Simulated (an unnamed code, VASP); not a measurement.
# GaN: VASP beside the unnamed code

The input INCAR:

```
ALGO = Normal ; EDIFF = 1E-7
EDIFFG = -0.04 ; ENCUT = 600
GGA = PE ; GGA_COMPAT = F
IBRION = 2 ; ISIF = 3
ISMEAR = 0 ; LASPH = T
LCHARG = F ; LREAL = F
LWAVE = F ; NELM = 120
NELMIN = 4 ; NSW = 90
PREC = Accurate ; SIGMA = 0.1
```

The input KPOINTS:

```
k-points
0
Gamma
  6 6 4
```

Contents of POSCAR:

```
GaN
1.0
    2.9785728500      0.0000000000      0.0000000000
   -1.4892864200      2.5795197500      0.0000000000
    0.0000000000      0.0000000000      6.5231705200
Ga N
3 3
Direct
    0.0000000000      0.5000000000      0.1666666700
    0.5000000000      0.5000000000      0.8333333300
    0.5000000000      0.0000000000      0.5000000000
    0.5000000000      0.5000000000      0.3333333300
    0.5000000000      0.0000000000      0.0000000000
    0.0000000000      0.5000000000      0.6666666700
```

Input for the unnamed code:

```yaml
crystal:
  lattice:
    - [2.97857285, 0.0, 0.0]
    - [-1.48928642, 2.57951975, 0.0]
    - [0.0, 0.0, 6.52317052]
  atoms:
    - { symbol: Ga, position: [0.0, 0.5, 0.16666667] }
    - { symbol: Ga, position: [0.5, 0.5, 0.83333333] }
    - { symbol: Ga, position: [0.5, 0.0, 0.5] }
    - { symbol: "N", position: [0.5, 0.5, 0.33333333] }
    - { symbol: "N", position: [0.5, 0.0, 0.0] }
    - { symbol: "N", position: [0.0, 0.5, 0.66666667] }
basis:
  ecutwfc: 420
kpoints:
  mp_grid: { grid: [6, 6, 4] }
hamiltonian:
  xc: pbe
scf:
  occupations: { method: gaussian, width: 0.1 }
  lower_state_search: "off"
output:
  forces: true
  stress: true
  eigenvalues: true
relax:
  adjacent_minimum: "off"
  f_tol: 0.04
  max_steps: 70
  cell: { stress_tol: 0.4 }
```

Alike in both runs: task relaxation of cell and atoms; functional PBE; k mesh 6 × 6 × 4; occupations gaussian, width 0.1 eV; no spin polarisation.

```csv
,VASP,unnamed code
version,VASP 6.6.1,unnamed code
potentials or method,"VASP PAW PBE potentials, release 64 (Ga_d, N), cutoff 600 eV","scalar-relativistic, plane waves, PAW"
valence electrons in the cell,54,54
```

|  | VASP | unnamed code | unnamed code less VASP |
| --- | --- | --- | --- |
| gap on the k mesh at the Fermi level, each at its own relaxed structure (eV) | 1.18 | 1.20 | +0.020 |
| relaxed volume (Å³/atom) | 10.77 | 10.75 | -0.026 |
| relaxed cell length with the largest relative difference (Å) | 3.167 | 3.164 | -0.0028 |

Noted on VASP's run: the volume moved by over 15 %.

Cost of the runs:

- unnamed code: 43 s of wall time on 1 thread of an Arm Neoverse V1, started by `dft run input.yaml --threads 1 --pin off --max-ram 2560MiB --backend cpu --events-out ev --progress --plain --runs-dir out`.

Each time is that of a single run on a shared host, so it is rough. The unnamed code's time covers its whole relaxation, of 10 steps. The unnamed code was a development build. These times show the scale of the cost.
